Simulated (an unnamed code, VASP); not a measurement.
## GeW: VASP beside the unnamed code

```xyz
4
Lattice="0.0442 3.2102 0.0341 -0.0157 0.0342 3.1164 6.2426 0.0883 -0.0313" Properties=species:S:1:pos:R:3 pbc="T T T"
Ge    3.2926    3.1920   -0.0706
Ge    0.0133    0.0303    0.0081
W     1.4140    1.6627    1.5992
W     4.7166    1.7021    1.6011
```

Change from the starting cell: cell x2, atoms moved at random (sigma 0.05 Å) and cell strained at random (1.5 %), then relaxed without symmetry.

Alike in both runs: task relaxation of cell and atoms; functional PBE; k mesh 8 × 8 × 4; occupations gaussian, width 0.2 eV; no spin polarisation.

```csv
,VASP,unnamed code
version,VASP 6.6.1,unnamed code
potentials or method,"VASP PAW PBE potentials, release 64 (Ge_d, W_sv)","scalar-relativistic, plane waves, PAW"
plane-wave cutoff (eV),600,420
valence electrons in the cell,56,56
```

The unnamed code gave:

```
gap on the k mesh at the Fermi level, each at its own relaxed structure (eV)  : none
relaxed volume (Å³/atom)                                                      : 15.42
relaxed length of the cell vector where the two differ most in proportion (Å) : 3.133
```

Estimate VASP's values.

gap on the k mesh at the Fermi level, each at its own relaxed structure (eV): none; relaxed volume (Å³/atom): 15.45; relaxed length of the cell vector where the two differ most in proportion (Å): 3.138.

A gap of «none» marks a metal or a gap that the smearing closes.

Spin-orbit coupling is off throughout.

Cost of the runs:

|  | VASP | unnamed code |
| --- | --- | --- |
| wall time | not given | 114 s |
| run on | 1 core | 1 thread |
| processor | AMD EPYC 9R45 (Zen 5) | AMD EPYC 7R43 (Zen 3) |
| launch command | `mpirun -np 1 vasp_std > vasp.out` | `dft run input.yaml --threads 1 --pin off --max-ram 2560MiB --backend cpu --events-out ev --progress --plain --runs-dir out` |

Each run was timed once on a shared host, so it is rough. The unnamed code's time covers its whole relaxation, of 5 steps. The unnamed code was a development build.
